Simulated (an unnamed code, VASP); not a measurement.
**K in VASP and in the unnamed code**

POSCAR

```
K
1.0
    3.8132828299      0.0000000000      0.0000000000
    0.0000000000      3.8132828299      0.0000000000
    0.0000000000      0.0000000000      5.2139016133
K
1
Direct
    0.0000000000      0.0000000000      0.0000000000
```

File INCAR.step1:

```
SYSTEM = K
PREC = Accurate
ENCUT = 520
ISMEAR = 0
SIGMA = 0.15
LREAL = .False.
LASPH = .True.
NELM = 60
NBANDS = 10
GGA = PE
ALGO = Normal
EDIFF = 1E-4
LWAVE = .True.
LCHARG = .False.
```

INCAR.step2

```
SYSTEM = K
PREC = Accurate
ENCUT = 520
EDIFF = 1E-6
ISMEAR = 0
SIGMA = 0.15
LREAL = .False.
LASPH = .True.
NELM = 60
ALGO = Normal
ISIF = 2
LWAVE = .False.
LCHARG = .False.
METAGGA = R2SCAN
LMIXTAU = .True.
NBANDS = 10
ISTART = 1
```

File KPOINTS:

```
regular mesh
0
Gamma
  12 12 12
  0 0 0
```

Input for the unnamed code:

```yaml
crystal:
  lattice:
    - [3.8132828299, 0.0, 0.0]
    - [0.0, 3.8132828299, 0.0]
    - [0.0, 0.0, 5.2139016133]
  atoms:
    - { symbol: K, position: [0.0, 0.0, 0.0] }
basis:
  ecutwfc: 500
kpoints:
  mp_grid: { grid: [12, 12, 12] }
hamiltonian:
  xc: r2scan
scf:
  occupations: { method: gaussian, width: 0.15 }
output:
  forces: true
  stress: true
  eigenvalues: true
```

Alike in both runs: task single point; functional r2SCAN; k mesh 12 × 12 × 12; occupations gaussian, width 0.15 eV; no spin polarisation.

|  | VASP | unnamed code |
| --- | --- | --- |
| version | VASP 6.6.1 | unnamed code |
| potentials or method | VASP PAW PBE potentials, release 64 (K_sv) | scalar-relativistic, plane waves, PAW |
| plane-wave cutoff (eV) | 520 | 500 |
| valence electrons in the cell | 9 | 9 |

```tsv
	VASP	unnamed code	unnamed code less VASP
gap on the k mesh at the Fermi level (eV)	none	none	-
pressure (GPa)	0.6	0.6	+0.01
traceless stress, the component that is largest in VASP (GPa)	-1.96	-1.96	+0.006
```

VASP's potentials were made for PBE, not for r2SCAN. A gap of «none» marks a metal or a gap that the smearing closes.

Cost of the runs:

|  | VASP | unnamed code |
| --- | --- | --- |
| wall time | not given | 4.4 s |
| run on | 1 core | 1 thread |
| processor | Intel Xeon Platinum 8488C (Sapphire Rapids) | AMD EPYC 9R45 (Zen 5) |
| launch command | `mpirun -np 1 vasp_std > vasp.out` | `dft run input.yaml --threads 1 --pin off --max-ram 2048MiB --backend cpu --events-out ev --progress --plain --runs-dir out` |

Each time is that of a single run on a shared host, so it is rough. A time includes anything else that the run computed. The unnamed code was a development build.
